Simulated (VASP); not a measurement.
# Al4NiPd3 (P4/mmm) in VASP: single point with PBE

Aim: the single point of Al4NiPd3 with PBE.

Program: VASP 6.6.1. These are calculated values, not measurements. Logs are shortened: lines on timing, memory, paths and dates and some standing lists are left out, and cuts for length are marked.

## (1) The cell of the first run

The structure is tetragonal, space group P4/mmm (No. 123). Conventional cell: a = 4.277 Å, b = 4.277 Å, c = 6.119 Å, α = 90.00°, β = 90.00°, γ = 90.00°. Within 3.4 Å of Al (site symmetry 2mm) lie 2 Ni at 2.60 Å and 6 Pd at 2.60 to 2.66 Å and 6 Al at 2.95 to 3.17 Å. Within 3.4 Å of Ni (site symmetry 4/mmm) lie 8 Al at 2.60 Å and 6 Pd at 3.02 to 3.06 Å. Within 3.4 Å of Pd (site symmetry 4/mmm) lie 8 Al at 2.60 Å and 4 Ni at 3.02 Å and 2 Pd at 3.06 Å. Pd (site symmetry 4/mmm) has 8 Al at 2.66 Å and 6 Pd at 3.02 to 3.06 Å within 3.5 Å. Pd (site symmetry 4/mmm) has 8 Al at 2.66 Å and 4 Pd at 3.02 Å and 2 Ni at 3.06 Å within 3.5 Å.

## (2) Single point, PBE, collinear spin, ferromagnetic start

Input file INCAR:

```
SYSTEM = Al4NiPd3
PREC = Accurate
ENCUT = 520
EDIFF = 1E-7
ISMEAR = 0
SIGMA = 0.1
LREAL = .False.
LASPH = .True.
NELM = 150
ALGO = Normal
ISIF = 2
LWAVE = .False.
LCHARG = .False.
ISPIN = 2
MAGMOM = 0 0 0 0 2 1 1 1
LORBIT = 11
LMAXMIX = 4
GGA = PE
NBANDS = 40
```

Input file KPOINTS:

```
Automatic mesh
0
Gamma
  4 4 4
  0 0 0
```

Input file POSCAR:

```
Al4NiPd3
1.0
    4.2767390000      0.0000000000      0.0000000000
    0.0000000000      4.2767390000      0.0000000000
    0.0000000000      0.0000000000      6.1194130000
Al Ni Pd
4 1 3
Direct
    0.5000000000      0.0000000000      0.7590980000
    0.0000000000      0.5000000000      0.7590980000
    0.5000000000      0.0000000000      0.2409020000
    0.0000000000      0.5000000000      0.2409020000
    0.5000000000      0.5000000000      0.0000000000
    0.0000000000      0.0000000000      0.0000000000
    0.0000000000      0.0000000000      0.5000000000
    0.5000000000      0.5000000000      0.5000000000
```

Potentials or basis: VASP PAW PBE potentials, release 64 (Al, Ni, Pd).

On the command line:

```sh
cat potpaw_PBE.64/Al/POTCAR potpaw_PBE.64/Ni/POTCAR potpaw_PBE.64/Pd/POTCAR > POTCAR
mpirun -np 1 vasp_std > vasp.out
```

OUTCAR:

```text
SYSTEM = Al4NiPd3
   PREC = Accurate
   ENCUT = 520
   EDIFF = 1E-7
   ISMEAR = 0
   LREAL = .False.
   LASPH = .True.
   NELM = 150
   ISIF = 2
   ISPIN = 2
   LORBIT = 11
   GGA = PE

 ion  position               nearest neighbor table
   1  0.500  0.000  0.759-   5 2.60   6 2.60   5 2.60   6 2.60   7 2.66   8 2.66   8 2.66   7 2.66
                             3 2.95   2 3.02   2 3.02   2 3.02   2 3.02   3 3.17
   2  0.000  0.500  0.759-   5 2.60   6 2.60   6 2.60   5 2.60   7 2.66   7 2.66   8 2.66   8 2.66
                             4 2.95   1 3.02   1 3.02   1 3.02   1 3.02   4 3.17
   3  0.500  0.000  0.241-   5 2.60   6 2.60   5 2.60   6 2.60   7 2.66   8 2.66   8 2.66   7 2.66
                             1 2.95   4 3.02   4 3.02   4 3.02   4 3.02   1 3.17
   4  0.000  0.500  0.241-   5 2.60   6 2.60   6 2.60   5 2.60   7 2.66   7 2.66   8 2.66   8 2.66
                             2 2.95   3 3.02   3 3.02   3 3.02   3 3.02   2 3.17
   5  0.500  0.500  0.000-   1 2.60   2 2.60   3 2.60   4 2.60   1 2.60   3 2.60   2 2.60   4 2.60
                             6 3.02   6 3.02   6 3.02   6 3.02   8 3.06   8 3.06
   6  0.000  0.000  0.000-   1 2.60   2 2.60   3 2.60   4 2.60   2 2.60   4 2.60   1 2.60   3 2.60
                             5 3.02   5 3.02   5 3.02   5 3.02   7 3.06   7 3.06
   7  0.000  0.000  0.500-   1 2.66   2 2.66   3 2.66   4 2.66   2 2.66   4 2.66   1 2.66   3 2.66
                             8 3.02   8 3.02   8 3.02   8 3.02   6 3.06   6 3.06
   8  0.500  0.500  0.500-   1 2.66   2 2.66   3 2.66   4 2.66   1 2.66   3 2.66   2 2.66   4 2.66
                             7 3.02   7 3.02   7 3.02   7 3.02   5 3.06   5 3.06

  LATTYP: Found a simple tetragonal cell.
 ALAT       =     4.2767390000
 C/A-ratio  =     1.4308595872

  Lattice vectors:

 A1 = (   4.2767390000,   0.0000000000,   0.0000000000)
 A2 = (   0.0000000000,   4.2767390000,   0.0000000000)
 A3 = (   0.0000000000,   0.0000000000,   6.1194130000)

Analysis of symmetry for initial positions (statically):
=====================================================================
 Subroutine PRICEL returns:
 Original cell was already a primitive cell.

 Routine SETGRP: Setting up the symmetry group for a
 simple tetragonal supercell.

 Subroutine GETGRP returns: Found 16 space group operations
 (whereof 16 operations were pure point group operations)
 out of a pool of 16 trial point group operations.

The static configuration has the point symmetry D_4h.

Analysis of symmetry for dynamics (positions and initial velocities):
=====================================================================
 Subroutine PRICEL returns:
 Original cell was already a primitive cell.

 Routine SETGRP: Setting up the symmetry group for a
 simple tetragonal supercell.

 Subroutine GETGRP returns: Found 16 space group operations
 (whereof 16 operations were pure point group operations)
 out of a pool of 16 trial point group operations.

The dynamic configuration has the point symmetry D_4h.

Analysis of structural, dynamic, and magnetic symmetry:
=====================================================================
 Subroutine PRICEL returns:
 Original cell was already a primitive cell.

 Routine SETGRP: Setting up the symmetry group for a
 simple tetragonal supercell.

 Subroutine GETGRP returns: Found 16 space group operations
 (whereof 16 operations were pure point group operations)
 out of a pool of 16 trial point group operations.

The overall configuration has the point symmetry D_4h.

 Subroutine INISYM returns: Found 16 space group operations
 (whereof 16 operations are pure point group operations),
 and found     1 'primitive' translations

----------------------------------------------------------------------------------------

                                     Primitive cell

  volume of cell :     111.9271

  direct lattice vectors                    reciprocal lattice vectors
     4.276739000  0.000000000  0.000000000     0.233823013  0.000000000  0.000000000
     0.000000000  4.276739000  0.000000000     0.000000000  0.233823013  0.000000000
     0.000000000  0.000000000  6.119413000     0.000000000  0.000000000  0.163414367

  length of vectors
     4.276739000  4.276739000  6.119413000     0.233823013  0.233823013  0.163414367

  position of ions in fractional coordinates (direct lattice)
     0.500000000  0.000000000  0.759098000
[... 75 lines left out ...]
   ISTART =      0    job   : 0-new  1-cont  2-samecut
   ICHARG =      2    charge: 1-file 2-atom 10-const
   ISPIN  =      2    spin polarized calculation?
   LNONCOLLINEAR =      F non collinear calculations
   LSORBIT =      F    spin-orbit coupling
   LASPH  =      T    aspherical Exc in radial PAW
   ENCUT  =  520.0 eV  38.22 Ry    6.18 a.u.   7.95  7.95 11.38*2*pi/ulx,y,z
   NELM   =    150;   NELMIN=  2; NELMDL= -5     # of ELM steps
   EDIFF  = 0.1E-06   stopping-criterion for ELM
   LREAL  =      F    real-space projection
   EDIFFG = 0.1E-05   stopping-criterion for IOM
   NSW    =      0    number of steps for IOM
   IBRION =     -1    ionic relax: 0-MD 1-quasi-New 2-CG
   NFREE  =      0    steps in history (QN), initial steepest desc. (CG)
   ISIF   =      2    stress and relaxation
   ISYM   =      2    0-nonsym 1-usesym 2-fastsym
   POTIM  = 0.5000    time-step for ionic-motion
   TEBEG  =    0.0;   TEEND  =   0.0 temperature during run
   PSTRESS=    0.0 pullay stress
   NELECT =      52.0000    total number of electrons
   NUPDOWN=      -1.0000    fix difference up-down
   EMIN   =  10.00;   EMAX   =-10.00  energy-range for DOS
   EFERMI =   0.00;   METHOD = LEGACY
   ISMEAR =     0;   SIGMA  =   0.10  broadening in eV -4-tet -1-fermi 0-gaus
   EFERMI_NEDOS =   21; number of points for ismear=-14 and -15
   IALGO  =     38    algorithm
   IMIX   =      4    mixing-type and parameters
     AMIX     =   0.40;   BMIX     =  1.00
     AMIX_MAG =   1.60;   BMIX_MAG =  1.00
  volume/ion in A,a.u.               =      13.99        94.42
  Fermi-wavevector in a.u.,A,eV,Ry     =   1.267937  2.396053 21.873585  1.607663
  Thomas-Fermi vector in A             =   2.401058
   LORBIT       =     11    0 simple, 1 ext, 2 COOP (PROOUT), +10 PAW based schemes
   GGA     = PE    functional components
   LHFCALC =     F    Hartree Fock is set to
   AEXX    =    0.0000 exact exchange contribution
   IVDW    =     0    specifies the selected vdW correction
   LEPSILON=     F    determine dielectric tensor
   LRPA    =     F    only Hartree local field effects (RPA)
 spin polarized calculation
 Gauss-broadening in eV      SIGMA  =   0.10
  energy-cutoff  :      520.00
  volume of cell :      111.93
 maximum number of plane-waves:      3048
 NGX is ok and might be reduce to    32
   NGX = 15   NGY = 15   NGZ = 23

 number of electron      51.9999979 magnetization       0.0035361

 number of electron      51.9999979 magnetization      -0.0001569

 Free energy of the ion-electron system (eV)
  ---------------------------------------------------
  ext. energy  EPLUGINS =         0.00000000
  ---------------------------------------------------
  free energy    TOTEN  =       -42.39968350 eV

  energy without entropy =      -42.36818417  energy(sigma->0) =      -42.38393383

 E-fermi :   9.9686     XC(G=0): -11.9461

 val. band max:        9.9683680495   @ k =   0.5000   0.2500   0.2500
 cond. band min:      10.0088693213   @ k =   0.5000   0.2500   0.5000
 fundamental gap:      0.0405012717
 Fermi energy:         9.9686054080

 spin component 1

 k-point     1 :       0.0000    0.0000    0.0000
  band No.  band energies     occupation
      1      -0.3998      1.00000
      2       3.3157      1.00000
      3       3.4048      1.00000
      4       3.4317      1.00000
      5       4.5093      1.00000
      6       4.5093      1.00000
[... 727 lines left out ...]
     37      19.4345      0.00000
     38      20.1395      0.00000
 Fermi energy:         9.9686054080

 spin component 2

 k-point     1 :       0.0000    0.0000    0.0000
  band No.  band energies     occupation
      1      -0.3998      1.00000
      2       3.3157      1.00000
      3       3.4048      1.00000
      4       3.4317      1.00000
      5       4.5093      1.00000
      6       4.5093      1.00000
[... 727 lines left out ...]
     37      19.4345      0.00000
     38      20.1398      0.00000
 [bands above 38 left out]

------------------------ aborting loop because EDIFF is reached ----------------------------------------

  FORCE on cell =-STRESS in cart. coord.  units (eV):
  Direction    XX          YY          ZZ          XY          YZ          ZX
  --------------------------------------------------------------------------------------
  -------------------------------------------------------------------------------------
  Total        0.1582287      0.1582287     -0.2051409      0.0000000      0.0000000      0.0000000
  in kB        2.2649608      2.2649608     -2.9364832      0.0000000      0.0000000      0.0000000
  external PRESSURE =       0.5311461 kB  Pullay stress =       0.0000000 kB

 VOLUME and BASIS-vectors are now :
 -----------------------------------------------------------------------------
  energy-cutoff  :      520.00
  volume of cell :      111.93
      direct lattice vectors                 reciprocal lattice vectors
     4.276739000  0.000000000  0.000000000     0.233823013  0.000000000  0.000000000
     0.000000000  4.276739000  0.000000000     0.000000000  0.233823013  0.000000000
     0.000000000  0.000000000  6.119413000     0.000000000  0.000000000  0.163414367

 POSITION                                       TOTAL-FORCE (eV/Angst)
 -----------------------------------------------------------------------------------
      2.13837      0.00000      4.64523         0.000000      0.000000      0.070308
      0.00000      2.13837      4.64523        -0.000000      0.000000      0.070308
      2.13837      0.00000      1.47418        -0.000000     -0.000000     -0.070308
      0.00000      2.13837      1.47418        -0.000000     -0.000000     -0.070308
      2.13837      2.13837      0.00000        -0.000000     -0.000000      0.000000
      0.00000      0.00000      0.00000        -0.000000     -0.000000      0.000000
      0.00000      0.00000      3.05971        -0.000000     -0.000000      0.000000
      2.13837      2.13837      3.05971        -0.000000     -0.000000      0.000000
 -----------------------------------------------------------------------------------
    total drift:                                0.000000     -0.000000     -0.000000

  FREE ENERGIE OF THE ION-ELECTRON SYSTEM (eV)
  ---------------------------------------------------
  free  energy   TOTEN  =       -42.3996835015 eV

  energy  without entropy=      -42.3681841664  energy(sigma->0) =      -42.38393383

 total charge

# of ion       s       p       d       tot
------------------------------------------
    1        0.372   0.375   0.000   0.748
    2        0.372   0.375   0.000   0.748
    3        0.372   0.375   0.000   0.748
    4        0.372   0.375   0.000   0.748
    5        0.429   0.428   8.451   9.308
    6        0.541   0.636   8.616   9.793
    7        0.504   0.570   8.611   9.684
    8        0.509   0.577   8.592   9.677
--------------------------------------------------
tot          3.471   3.712  34.270  41.453

 magnetization (x)

# of ion       s       p       d       tot
------------------------------------------
    1        0.000  -0.000   0.000  -0.000
    2        0.000  -0.000   0.000  -0.000
    3        0.000  -0.000   0.000  -0.000
    4        0.000  -0.000   0.000  -0.000
    5       -0.000  -0.000  -0.000  -0.000
    6       -0.000  -0.000  -0.000  -0.000
    7        0.000   0.000  -0.000  -0.000
    8        0.000   0.000  -0.000  -0.000
--------------------------------------------------
tot          0.000  -0.000  -0.000  -0.000
```

It took 4.4 min on 1 thread of Intel Xeon 8259CL, shared host; peak memory 0.32 GiB.

Results:

```yaml
Free_energy: -42.3997 eV
Pressure: 0.1 GPa
Largest_force: 0.070 eV/Å
Band_gap_on_the_k_mesh: zero (filled and empty bands overlap)
Net_moment: 0.00 μB per cell
Valence_electrons_inside_the_program's_atomic_spheres: Al 0.75; Ni 9.31; Pd 9.79, 9.68 (each value once)
```

Forces in eV/Å, atoms in the order of the input:
```
Al   0.000  0.000  0.070
Al   0.000  0.000  0.070
Al   0.000  0.000 -0.070
Al   0.000  0.000 -0.070
Ni   0.000  0.000  0.000
Pd   0.000  0.000  0.000
Pd   0.000  0.000  0.000
Pd   0.000  0.000  0.000
```

Stress tensor (GPa, compression positive):
```
 0.23  0.00  0.00
 0.00  0.23  0.00
 0.00  0.00 -0.29
```

Levels at points of the mesh, in eV from the Fermi level:
Spin up:
| k point | band 23 | band 24 | band 25 | band 26 | band 27 | band 28 | band 29 | band 30 |
| --- | --- | --- | --- | --- | --- | --- | --- | --- |
| (0.00, 0.00, 0.00) | -1.42 | -0.99 | -0.71 | 1.76 | 2.13 | 2.44 | 2.49 | 2.49 |
| (0.50, 0.00, 0.00) | -1.53 | -1.05 | -0.73 | -0.51 | 1.17 | 1.33 | 2.47 | 3.07 |
| (0.50, 0.50, 0.00) | -1.63 | -1.63 | -1.55 | -1.17 | -0.74 | -0.58 | 1.96 | 2.16 |
| (0.00, 0.00, 0.50) | -0.30 | -0.30 | 0.17 | 0.17 | 0.62 | 0.93 | 1.94 | 2.15 |
| (0.50, 0.00, 0.50) | -1.90 | -1.72 | 2.16 | 2.36 | 2.55 | 2.68 | 2.72 | 2.74 |
| (0.50, 0.50, 0.50) | -1.64 | -1.64 | -0.83 | -0.81 | -0.76 | -0.59 | 4.54 | 4.54 |
Spin down:
```
           k point  band 23  band 24  band 25  band 26  band 27  band 28  band 29  band 30
(0.00, 0.00, 0.00)    -1.42    -0.99    -0.71     1.76     2.13     2.44     2.49     2.49
(0.50, 0.00, 0.00)    -1.53    -1.05    -0.73    -0.51     1.17     1.33     2.47     3.07
(0.50, 0.50, 0.00)    -1.63    -1.63    -1.55    -1.17    -0.74    -0.58     1.96     2.16
(0.00, 0.00, 0.50)    -0.30    -0.30     0.17     0.17     0.62     0.93     1.94     2.15
(0.50, 0.00, 0.50)    -1.90    -1.72     2.16     2.36     2.55     2.68     2.72     2.74
(0.50, 0.50, 0.50)    -1.64    -1.64    -0.83    -0.81    -0.76    -0.59     4.54     4.54
```

Caveat: the k points lie up to 0.37 Å⁻¹ apart, too coarse for converged energies and pressures of a metal.
